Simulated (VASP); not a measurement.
Wanted: the native input for a VASP 6.6.1 run.

```
Task                   : single point
Functional             : PBE
Dispersion             : D3(BJ)
Potentials or basis    : VASP PAW PBE potentials, release 64 (Al, N)
Cutoff                 : 520 eV
k mesh                 : 9 × 9 × 1
Occupations            : gaussian, width 0.05 eV
Spin                   : no spin polarisation
Dipole correction      : yes
Further INCAR settings : ALGO = Normal; EDIFF = 1e-06; NBANDS = 16; NELMDL = -8
```

The structure of AlN lies in POSCAR:

```
AlN
1.0
    3.1210850460      0.0000000000      0.0000000000
   -1.5605425230      2.7029389372      0.0000000000
    0.0000000000      0.0000000000     17.5000000000
Al N
2 2
Direct
    0.3333333333      0.6666666667      0.2571428571
    0.3333333333      0.8333333333      0.5085714286
    0.6666666667      0.3333333333      0.2571428571
    0.6666666667      0.5000000000      0.5085714286
```

This cell differs from its parent crystal: layers slid over each other.

These files were run (other wordings do the same):

INCAR

```
PREC     = Accurate       # precision mode
ENCUT    = 520            # plane-wave cutoff, eV
EDIFF    = 1E-6           # SCF threshold, eV
ISMEAR   = 0              # smearing method
SIGMA    = 0.05           # smearing width, eV
LREAL    = F              # projectors in reciprocal space
LASPH    = T              # aspherical terms in the spheres
NELM     = 120            # most SCF steps
ALGO     = Normal         # electronic algorithm
ISIF     = 2              # what is computed and relaxed
LWAVE    = F              # write WAVECAR
LCHARG   = F              # write CHGCAR
LDIPOL   = T            
IDIPOL   = 3            
DIPOL    = 0.5 0.5 0.383
GGA      = PE             # functional
IVDW     = 12             # dispersion correction
NBANDS   = 16             # bands
GGA_COMPAT= F            
NELMDL   = -8
```

KPOINTS

```
regular mesh
0
Gamma
  9 9 1
```

Potentials or basis: VASP PAW PBE potentials, release 64 (Al, N).

Run with:

```console
$ cat potpaw_PBE.64/Al/POTCAR potpaw_PBE.64/N/POTCAR > POTCAR
$ mpirun -np 1 vasp_std > vasp.out
```

Results of the run:

```json
{"Largest force": "0.062 eV/Å", "Band gap on the k mesh": "2.46 eV (least direct gap 3.24 eV)", "Dispersion energy per atom": "-0.116 eV"}
```

Caveat: the cell differs from its parent crystal (layers slid over each other).

Wall time 73 s on 1 thread of Intel Xeon 8481C, on a shared host, peak memory 0.29 GiB.
